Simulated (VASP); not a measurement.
Here is a VASP 6.6.1 calculation.

Contents of INCAR:

```
ALGO = Normal
EDIFF = 1E-6
ENCUT = 500
GGA = RP
GGA_COMPAT = False
ISIF = 2
ISMEAR = 0
LASPH = True
LCHARG = True
LELF = True
LREAL = False
LVHAR = True
LWAVE = False
NBANDS = 16
NELM = 120
PREC = Accurate
SIGMA = 0.05
```

Contents of KPOINTS:

```
k-points
0
Gamma
  8 8 6
```

File POSCAR:

```
ScSi2
1.0
    4.0821054842      0.0000000000      0.0000000000
   -2.0410527421      3.5352070503      0.0000000000
    0.0000000000      0.0000000000      3.7507943763
Sc Si
1 2
Direct
    0.0000000000      0.0000000000      0.0000000000
    0.3333333333      0.6666666667      0.5000000000
    0.6666666667      0.3333333333      0.5000000000
```

Potentials or basis: VASP PAW PBE potentials, release 64 (Sc_sv, Si).

Command:

```sh
$ cat potpaw_PBE.64/Sc_sv/POTCAR potpaw_PBE.64/Si/POTCAR > POTCAR
$ mpirun -np 1 vasp_std > vasp.out
```

Task: What does it give for the pressure?

Result: -2.8 GPa.

Task: What does it give for the band gap on the k mesh?

Result: Zero (an odd number of electrons rules out a gap without spin polarisation).

Stress tensor (GPa, compression positive):
```
-2.88  0.00  0.00
 0.00 -2.88  0.00
 0.00  0.00 -2.66
```

Caveat: the PAW data sets were made with another functional, which shifts forces and pressure a little; an odd number of electrons without spin polarisation forces a metal; a magnetic or distorted state may lie lower.

Time and hardware: the RPBE single point behind this (3 atoms in its input) took 26 s of wall time on one MPI rank of Intel Xeon (Emerald Rapids). The host was shared with other jobs, which can slow a run.
